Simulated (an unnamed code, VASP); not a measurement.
**BaTe in VASP and in the unnamed code**

Contents of POSCAR:

```
BaTe
1.0
    0.0000000000      3.9141586662      3.9141586662
    3.9141586662      0.0000000000      3.9141586662
    3.9141586662      3.9141586662      0.0000000000
Ba Te
1 1
Direct
    0.0000000000      0.0000000000      0.0000000000
    0.2500000000      0.2500000000      0.2500000000
```

File INCAR.step1:

```
PREC = Accurate
ENCUT = 520
EDIFF = 1E-5
ISMEAR = 0
SIGMA = 0.01
LREAL = F
LASPH = T
NELM = 100
ALGO = Normal
ISIF = 2
LWAVE = T
LCHARG = F
NBANDS = 15
GGA = PE
```

INCAR.step2

```
PREC = Accurate
ENCUT = 520
EDIFF = 1E-6
ISMEAR = 0
SIGMA = 0.01
LREAL = F
LASPH = T
NELM = 100
ALGO = Normal
ISIF = 2
LWAVE = F
LCHARG = F
GGA = PE
LHFCALC = T
AEXX = 0.5
HFSCREEN = 0.2078
PRECFOCK = Normal
NBANDS = 15
ISTART = 1
```

The input KPOINTS:

```
regular mesh
0
Gamma
  4 4 4
```

Input for the unnamed code:

```yaml
crystal:
  lattice:
    - [0.0, 3.9141586662, 3.9141586662]
    - [3.9141586662, 0.0, 3.9141586662]
    - [3.9141586662, 3.9141586662, 0.0]
  atoms:
    - { symbol: Ba, position: [0.0, 0.0, 0.0] }
    - { symbol: Te, position: [0.25, 0.25, 0.25] }
kpoints:
  mp_grid: { grid: [4, 4, 4] }
hamiltonian:
  xc:
    exchange: pbe
    correlation: pbe
    exx: { coeff: 0.5, omega: 0.2078 }
scf:
  occupations: { method: fixed }
  n_extra_bands: 4
output:
  forces: true
  stress: true
  eigenvalues: true
```

Alike in both runs: task single point; functional PBE-based screened hybrid with a share of 0.5 of exact exchange and HFSCREEN = 0.2078; k mesh 4 × 4 × 4; no spin polarisation.

|  | VASP | unnamed code |
| --- | --- | --- |
| version | VASP 6.6.1 | unnamed code |
| potentials or method | VASP PAW PBE potentials, release 64 (Ba_sv, Te) | plane waves |
| plane-wave cutoff (eV) | 520 | 420 |
| occupations | gaussian, width 0.01 eV | fixed |
| valence electrons in the cell | 16 | 26 |

VASP gave:

| Property | Result |
| --- | --- |
| gap on the k mesh at the Fermi level (eV) | 4.06 |
| pressure (GPa) | -0.2 |

Question: What did the unnamed code give for the same quantities?

Answer: gap on the k mesh at the Fermi level (eV): 4.10; pressure (GPa): -0.2.

VASP's potentials were made for PBE, not for PBE-based screened hybrid. VASP's potentials hold 16 valence electrons a cell and the unnamed code's 26, so a difference there can come from the potentials and not from the codes. The unnamed code's warnings: stress exchange threshold loose, stress scf threshold loose.

Neither program's run includes spin-orbit coupling.

Time and hardware:

|  | VASP | unnamed code |
| --- | --- | --- |
| wall time | not given | 33 s |
| run on | 1 core | 4 threads |
| processor | AMD EPYC 7R13 (Zen 3) | Arm Neoverse N1 |
| launch command | `mpirun -np 1 vasp_std > vasp.out` | `dft run input.yaml --threads 4 --pin off --max-ram 3686MiB --backend cpu --events-out ev --progress --plain --runs-dir out` |

Each run was timed once on a host shared with other jobs, which can slow it. A run may also have computed things that aren't shown. The unnamed code was a development build.
